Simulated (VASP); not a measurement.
Here is a VASP 6.6.1 calculation.

The input INCAR:

```
PREC     = Accurate       # precision mode
ENCUT    = 750            # plane-wave cutoff, eV
EDIFF    = 1E-6           # SCF threshold, eV
ISMEAR   = 0              # smearing method
SIGMA    = 0.05           # smearing width, eV
LREAL    = F              # projectors in reciprocal space
LASPH    = T              # aspherical terms in the spheres
NELM     = 120            # most SCF steps
ALGO     = Normal         # electronic algorithm
ISIF     = 2              # what is computed and relaxed
LWAVE    = F              # write WAVECAR
LCHARG   = F              # write CHGCAR
GGA      = PS             # functional
NBANDS   = 12             # bands
GGA_COMPAT= F
```

Contents of KPOINTS:

```
Automatic mesh
0
Gamma
  8 8 8
```

File POSCAR:

```
LiBr
1.0
    0.0000000000      2.7417382899      2.7417382899
    2.7417382899      0.0000000000      2.7417382899
    2.7417382899      2.7417382899      0.0000000000
Li Br
1 1
Direct
    0.0000000000      0.0000000000      0.0000000000
    0.5000000000      0.5000000000      0.5000000000
```

Potentials or basis: VASP PAW PBE potentials, release 64 (Li_sv, Br).

The run is started by

```console
$ cat potpaw_PBE.64/Li_sv/POTCAR potpaw_PBE.64/Br/POTCAR > POTCAR
$ mpirun -np 1 vasp_std > vasp.out
```

What does it give for the band gap on the k mesh?

4.81 eV.

What does it give for the pressure?

-1.1 GPa.

Caveat: the PAW data sets were made with another functional, which shifts forces and pressure a little. PBEsol gaps usually lie below the measured ones, often by a third to a half.

Cost: the PBEsol single point behind this (2 atoms in its input) needed 10 s (wall time) on one MPI rank of Intel Xeon Platinum 8488C (Sapphire Rapids). The host was shared, so the time is rough.
